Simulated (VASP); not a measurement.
# Al3InSb4 in VASP: further runs

Runs on Al3InSb4. Level: PBE. Tasks: single point.

Everything below comes from runs of VASP 6.6.1. Logs are shortened: lines on timing, memory, paths and dates and some standing lists are left out, and cuts for length are marked.

### 1 The cell of the first run

Symmetry: I-42m, No. 121, tetragonal system. The conventional cell has a = 6.322 Å, b = 6.322 Å, c = 12.634 Å, α = 90.00°, β = 90.00°, γ = 90.00°. Al (site symmetry -42m) has 4 Sb at 2.69 Å within 3.5 Å. Within 3.6 Å of Al (site symmetry -4) lie 4 Sb at 2.71 Å. In (site symmetry -42m) has 4 Sb at 2.85 Å within 3.8 Å. Sb (site symmetry m) has 3 Al at 2.69 to 2.71 Å and 1 In at 2.85 Å within 3.5 Å.

### 2 Single point, PBE

INCAR reads:

```
SYSTEM = Al3InSb4
PREC = Accurate
ENCUT = 520
EDIFF = 1E-7
ISMEAR = 0
SIGMA = 0.02
LREAL = .False.
LASPH = .True.
NELM = 60
ALGO = Normal
ISIF = 2
LWAVE = .False.
LCHARG = .False.
GGA = PE
NBANDS = 31
```

KPOINTS reads:

```
Automatic mesh
0
Gamma
  6 6 6
  0 0 0
```

POSCAR reads:

```
Al3InSb4
1.0
   -3.1610997000      3.1610997000      6.3167974000
    3.1610997000     -3.1610997000      6.3167974000
    3.1610997000      3.1610997000     -6.3167974000
Al In Sb
3 1 4
Direct
    0.5000000000      0.5000000000      0.0000000000
    0.2500000000      0.7500000000      0.5000000000
    0.7500000000      0.2500000000      0.5000000000
    0.0000000000      0.0000000000      0.0000000000
    0.8684280000      0.8684280000      0.4780520000
    0.3903760000      0.3903760000      0.5219480000
    0.1315720000      0.6096240000      0.0000000000
    0.6096240000      0.1315720000      0.0000000000
```

Potentials or basis: VASP PAW PBE potentials, release 64 (Al, In_d, Sb).

On the command line:

```bash
> cat potpaw_PBE.64/Al/POTCAR potpaw_PBE.64/In_d/POTCAR potpaw_PBE.64/Sb/POTCAR > POTCAR
> mpirun -np 1 vasp_std > vasp.out
```

OUTCAR:

```text
SYSTEM = Al3InSb4
   PREC = Accurate
   ENCUT = 520
   EDIFF = 1E-7
   ISMEAR = 0
   LREAL = .False.
   LASPH = .True.
   NELM = 60
   ISIF = 2
   GGA = PE

 ion  position               nearest neighbor table
   1  0.500  0.500  0.000-   5 2.69   6 2.69   7 2.69   8 2.69
   2  0.250  0.750  0.500-   5 2.71   6 2.71   8 2.71   7 2.71
   3  0.750  0.250  0.500-   5 2.71   6 2.71   7 2.71   8 2.71
   4  0.000  0.000  0.000-   5 2.85   7 2.85   8 2.85   6 2.85
   5  0.868  0.868  0.478-   1 2.69   2 2.71   3 2.71   4 2.85
   6  0.390  0.390  0.522-   1 2.69   2 2.71   3 2.71   4 2.85
   7  0.132  0.610  0.000-   1 2.69   2 2.71   3 2.71   4 2.85
   8  0.610  0.132  0.000-   1 2.69   3 2.71   2 2.71   4 2.85

  LATTYP: Found a body centered tetragonal cell.
 ALAT       =     6.3221994000
 C/A-ratio  =     1.9982911010

  Lattice vectors:

 A1 = (  -3.1610997000,   3.1610997000,   6.3167974000)
 A2 = (   3.1610997000,  -3.1610997000,   6.3167974000)
 A3 = (   3.1610997000,   3.1610997000,  -6.3167974000)

Analysis of symmetry for initial positions (statically):
=====================================================================
 Subroutine PRICEL returns:
 Original cell was already a primitive cell.

 Routine SETGRP: Setting up the symmetry group for a
 body centered tetragonal supercell.

 Subroutine GETGRP returns: Found  8 space group operations
 (whereof  8 operations were pure point group operations)
 out of a pool of 16 trial point group operations.

The static configuration has the point symmetry D_2d.

Analysis of symmetry for dynamics (positions and initial velocities):
=====================================================================
 Subroutine PRICEL returns:
 Original cell was already a primitive cell.

 Routine SETGRP: Setting up the symmetry group for a
 body centered tetragonal supercell.

 Subroutine GETGRP returns: Found  8 space group operations
 (whereof  8 operations were pure point group operations)
 out of a pool of 16 trial point group operations.

The dynamic configuration has the point symmetry D_2d.

 Subroutine INISYM returns: Found  8 space group operations
 (whereof  8 operations are pure point group operations),
 and found     1 'primitive' translations

----------------------------------------------------------------------------------------

                                     Primitive cell

  volume of cell :     252.4837

  direct lattice vectors                    reciprocal lattice vectors
    -3.161099700  3.161099700  6.316797400     0.000000000  0.158172803  0.079154035
     3.161099700 -3.161099700  6.316797400     0.158172803  0.000000000  0.079154035
     3.161099700  3.161099700 -6.316797400     0.158172803  0.158172803  0.000000000

  length of vectors
     7.738671205  7.738671205  7.738671205     0.176872827  0.176872827  0.223690123

  position of ions in fractional coordinates (direct lattice)
     0.500000000  0.500000000  0.000000000
     0.250000000  0.750000000  0.500000000
     0.750000000  0.250000000  0.500000000
     0.000000000  0.000000000  0.000000000
     0.868428000  0.868428000  0.478052000
     0.390376000  0.390376000  0.521948000
     0.131572000  0.609624000  0.000000000
     0.609624000  0.131572000  0.000000000

  ion indices of the primitive-cell ions
   primitive index   ion index
                 1           1
                 2           2
                 3           3
                 4           4
                 5           5
                 6           6
                 7           7
                 8           8

----------------------------------------------------------------------------------------

 KPOINTS: Automatic mesh

Automatic generation of k-mesh.
 Grid dimensions read from file:
 generate k-points for:    6    6    6

 Generating k-lattice:

  Cartesian coordinates                     Fractional coordinates (reciprocal lattice)
     0.000000000  0.026362134  0.013192339     0.166666667  0.000000000 -0.000000000
     0.026362134  0.000000000  0.013192339     0.000000000  0.166666667 -0.000000000
     0.026362134  0.026362134  0.000000000     0.000000000  0.000000000  0.166666667

  Length of vectors
     0.029478804  0.029478804  0.037281687

  Shift w.r.t. Gamma in fractional coordinates (k-lattice)
     0.000000000  0.000000000  0.000000000

 Subroutine IBZKPT returns following result:
 ===========================================

 Found     30 irreducible k-points:

 Following reciprocal coordinates:
            Coordinates               Weight
  0.000000  0.000000  0.000000      1.000000
  0.166667  0.000000 -0.000000      8.000000
  0.333333  0.000000 -0.000000      8.000000
  0.500000  0.000000 -0.000000      4.000000
  0.166667  0.166667 -0.000000      8.000000
  0.333333  0.166667  0.000000     16.000000
[... 16 lines left out ...]
 -0.333333 -0.333333  0.166667      8.000000
 -0.166667 -0.333333  0.166667      8.000000
 [... further k-points ...]
   k-points           NKPTS =     30   k-points in BZ     NKDIM =     30   number of bands    NBANDS=     31
   number of dos      NEDOS =    301   number of ions     NIONS =      8
   total plane-waves  NPLWV = 216000
   dimension x,y,z NGX =    60 NGY =   60 NGZ =   60
   dimension x,y,z NGXF=   120 NGYF=  120 NGZF=  120
   ions per type =               3   1   4
   NGX,Y,Z   is equivalent  to a cutoff of  12.89, 12.89, 12.89 a.u.
   NGXF,Y,Z  is equivalent  to a cutoff of  25.78, 25.78, 25.78 a.u.
 SYSTEM =  Al3InSb4
   PREC   = accura    normal or accurate (medium, high low for compatibility)
   ISTART =      0    job   : 0-new  1-cont  2-samecut
   ICHARG =      2    charge: 1-file 2-atom 10-const
   ISPIN  =      1    spin polarized calculation?
   LNONCOLLINEAR =      F non collinear calculations
   LSORBIT =      F    spin-orbit coupling
   LASPH  =      T    aspherical Exc in radial PAW
   ENCUT  =  520.0 eV  38.22 Ry    6.18 a.u.  14.39 14.39 14.39*2*pi/ulx,y,z
   NELM   =     60;   NELMIN=  2; NELMDL= -5     # of ELM steps
   EDIFF  = 0.1E-06   stopping-criterion for ELM
   LREAL  =      F    real-space projection
   EDIFFG = 0.1E-05   stopping-criterion for IOM
   NSW    =      0    number of steps for IOM
   IBRION =     -1    ionic relax: 0-MD 1-quasi-New 2-CG
   NFREE  =      0    steps in history (QN), initial steepest desc. (CG)
   ISIF   =      2    stress and relaxation
   ISYM   =      2    0-nonsym 1-usesym 2-fastsym
   POTIM  = 0.5000    time-step for ionic-motion
   TEBEG  =    0.0;   TEEND  =   0.0 temperature during run
   PSTRESS=    0.0 pullay stress
   NELECT =      42.0000    total number of electrons
   NUPDOWN=      -1.0000    fix difference up-down
   EMIN   =  10.00;   EMAX   =-10.00  energy-range for DOS
   EFERMI =   0.00;   METHOD = LEGACY
   ISMEAR =     0;   SIGMA  =   0.02  broadening in eV -4-tet -1-fermi 0-gaus
   EFERMI_NEDOS =   21; number of points for ismear=-14 and -15
   IALGO  =     38    algorithm
   IMIX   =      4    mixing-type and parameters
     AMIX     =   0.40;   BMIX     =  1.00
     AMIX_MAG =   1.60;   BMIX_MAG =  1.00
  volume/ion in A,a.u.               =      31.56       212.98
  Fermi-wavevector in a.u.,A,eV,Ry     =   0.900354  1.701423 11.029400  0.810638
  Thomas-Fermi vector in A             =   2.023302
   LORBIT       =      0    0 simple, 1 ext, 2 COOP (PROOUT), +10 PAW based schemes
   GGA     = PE    functional components
   LHFCALC =     F    Hartree Fock is set to
   AEXX    =    0.0000 exact exchange contribution
   IVDW    =     0    specifies the selected vdW correction
   LEPSILON=     F    determine dielectric tensor
   LRPA    =     F    only Hartree local field effects (RPA)
 non-spin polarized calculation
 Gauss-broadening in eV      SIGMA  =   0.02
  energy-cutoff  :      520.00
  volume of cell :      252.48
 maximum number of plane-waves:      6834
 NGX is ok and might be reduce to    60

 number of electron      41.9999997 magnetization

 Free energy of the ion-electron system (eV)
  ---------------------------------------------------
  ext. energy  EPLUGINS =         0.00000000
  ---------------------------------------------------
  free energy    TOTEN  =       -31.56836905 eV

  energy without entropy =      -31.56836905  energy(sigma->0) =      -31.56836905

 E-fermi :   4.5659     XC(G=0):  -8.4863

 val. band max:        4.4449953472   @ k =   0.0000   0.0000   0.0000
 cond. band min:       5.2394083171   @ k =   0.0000   0.0000   0.0000
 fundamental gap:      0.7944129698
 Fermi energy:         4.5658551567

 k-point     1 :       0.0000    0.0000    0.0000
  band No.  band energies     occupation
      1      -9.8817      2.00000
      2      -9.8789      2.00000
      3      -9.8789      2.00000
      4      -9.8126      2.00000
      5      -9.8097      2.00000
      6      -6.0092      2.00000
[... 23 lines left out ...]
     30       8.4472      0.00000
     31       8.5920      0.00000

 k-point     2 :       0.1667    0.0000   -0.0000
  band No.  band energies     occupation
      1      -9.8819      2.00000
      2      -9.8791      2.00000
      3      -9.8789      2.00000
      4      -9.8124      2.00000
      5      -9.8097      2.00000
      6      -5.9089      2.00000
[... 23 lines left out ...]
     30       8.2031      0.00000
     31       8.6894      0.00000

 k-point     3 :       0.3333    0.0000   -0.0000
  band No.  band energies     occupation
      1      -9.8823      2.00000
      2      -9.8795      2.00000
      3      -9.8791      2.00000
      4      -9.8122      2.00000
      5      -9.8095      2.00000
      6      -5.6187      2.00000
[... 23 lines left out ...]
     30       8.6610      0.00000
     31       8.8800      0.00000

 k-point     4 :       0.5000    0.0000   -0.0000
  band No.  band energies     occupation
      1      -9.8825      2.00000
      2      -9.8797      2.00000
      3      -9.8792      2.00000
      4      -9.8121      2.00000
      5      -9.8094      2.00000
      6      -5.1995      2.00000
[... 23 lines left out ...]
     30       8.8325      0.00000
     31       8.8616      0.00000

 k-point     5 :       0.1667    0.1667   -0.0000
  band No.  band energies     occupation
      1      -9.8821      2.00000
      2      -9.8791      2.00000
      3      -9.8791      2.00000
      4      -9.8123      2.00000
      5      -9.8096      2.00000
      6      -5.7728      2.00000
[... 23 lines left out ...]
     30       8.5313      0.00000
     31       8.5864      0.00000
[... 542 lines left out ...]
     30       8.5811      0.00000
     31       9.0677      0.00000

 k-point    22 :      -0.1667    0.5000    0.1667
  band No.  band energies     occupation
      1      -9.8824      2.00000
      2      -9.8793      2.00000
      3      -9.8790      2.00000
      4      -9.8122      2.00000
      5      -9.8094      2.00000
      6      -5.4050      2.00000
[... 23 lines left out ...]
     30       8.4563      0.00000
     31       8.5961      0.00000

 k-point    23 :      -0.3333   -0.3333    0.1667
  band No.  band energies     occupation
      1      -9.8824      2.00000
      2      -9.8791      2.00000
      3      -9.8788      2.00000
      4      -9.8124      2.00000
      5      -9.8095      2.00000
      6      -5.5479      2.00000
[... 23 lines left out ...]
     30       8.5606      0.00000
     31       9.1405      0.00000

 k-point    24 :      -0.1667   -0.3333    0.1667
  band No.  band energies     occupation
      1      -9.8821      2.00000
      2      -9.8789      2.00000
      3      -9.8788      2.00000
      4      -9.8125      2.00000
      5      -9.8096      2.00000
      6      -5.7525      2.00000
[... 23 lines left out ...]
     30       8.0594      0.00000
     31       8.6859      0.00000

 [... further k-points ...]
[... 5 lines left out ...]
  --------------------------------------------------------------------------------------
  -------------------------------------------------------------------------------------
  Total        0.1822957      0.1822957      0.1832701      0.0000000     -0.0000000      0.0000000
  in kB        1.1567876      1.1567876      1.1629712      0.0000000     -0.0000000      0.0000000
  external PRESSURE =       1.1588488 kB  Pullay stress =       0.0000000 kB

 VOLUME and BASIS-vectors are now :
 -----------------------------------------------------------------------------
  energy-cutoff  :      520.00
  volume of cell :      252.48
      direct lattice vectors                 reciprocal lattice vectors
    -3.161099700  3.161099700  6.316797400     0.000000000  0.158172803  0.079154035
     3.161099700 -3.161099700  6.316797400     0.158172803  0.000000000  0.079154035
     3.161099700  3.161099700 -6.316797400     0.158172803  0.158172803  0.000000000

 POSITION                                       TOTAL-FORCE (eV/Angst)
 -----------------------------------------------------------------------------------
      0.00000      0.00000      6.31680        -0.000000      0.000000      0.000000
      3.16110     -0.00000      3.15840        -0.000000      0.000000      0.000000
     -0.00000      3.16110      3.15840         0.000000      0.000000      0.000000
      0.00000      0.00000      0.00000         0.000000      0.000000      0.000000
      1.51117      1.51117      7.95161         0.008297      0.008297     -0.007476
      1.64993      1.64993      1.63481        -0.008297     -0.008297     -0.007476
      1.51117     -1.51117      4.68198         0.008297     -0.008297      0.007476
     -1.51117      1.51117      4.68198        -0.008297      0.008297      0.007476
 -----------------------------------------------------------------------------------
    total drift:                               -0.000000     -0.000000     -0.000000

  FREE ENERGIE OF THE ION-ELECTRON SYSTEM (eV)
  ---------------------------------------------------
  free  energy   TOTEN  =       -31.5683690484 eV

  energy  without entropy=      -31.5683690484  energy(sigma->0) =      -31.56836905
```

Run time: 4.5 min. Hardware: 1 thread of Intel Xeon 6975P-C (Granite Rapids), shared host; peak memory 0.62 GiB.

Results:

```yaml
Free_energy: -31.5684 eV
Pressure: 0.1 GPa
Largest_force: 0.014 eV/Å
Band_gap_on_the_k_mesh: 0.79 eV
```

Forces on the atoms (eV/Å):
```
Al   0.000  0.000  0.000
Al   0.000  0.000  0.000
Al   0.000  0.000  0.000
In   0.000  0.000  0.000
Sb   0.008  0.008 -0.007
Sb  -0.008 -0.008 -0.007
Sb   0.008 -0.008  0.007
Sb  -0.008  0.008  0.007
```

Levels at points of the mesh, in eV from the valence-band top:
| k point | band 17 | band 18 | band 19 | band 20 | band 21 | band 22 | band 23 | band 24 | band 25 | band 26 |
| --- | --- | --- | --- | --- | --- | --- | --- | --- | --- | --- |
| (0.00, 0.00, 0.00) | -2.06 | -2.06 | -0.05 | 0.00 | 0.00 | 0.79 | 1.35 | 1.36 | 3.04 | 3.04 |
| (0.50, 0.00, 0.00) | -1.94 | -1.87 | -1.60 | -1.03 | -0.95 | 2.48 | 2.54 | 2.75 | 2.78 | 3.07 |
| (0.50, 0.50, 0.00) | -1.01 | -0.99 | -0.87 | -0.72 | -0.72 | 0.90 | 1.08 | 2.20 | 2.55 | 3.57 |
| (0.50, 0.50, 0.50) | -1.98 | -1.49 | -1.49 | -1.14 | -1.14 | 1.07 | 1.35 | 1.35 | 1.67 | 1.68 |

Caveat: semilocal functionals underestimate gaps, and a narrow one can read as zero; spin-orbit coupling is left out, which moves the levels of the heavy elements. A k mesh can miss the band edges.

[end of part 1 of 2]
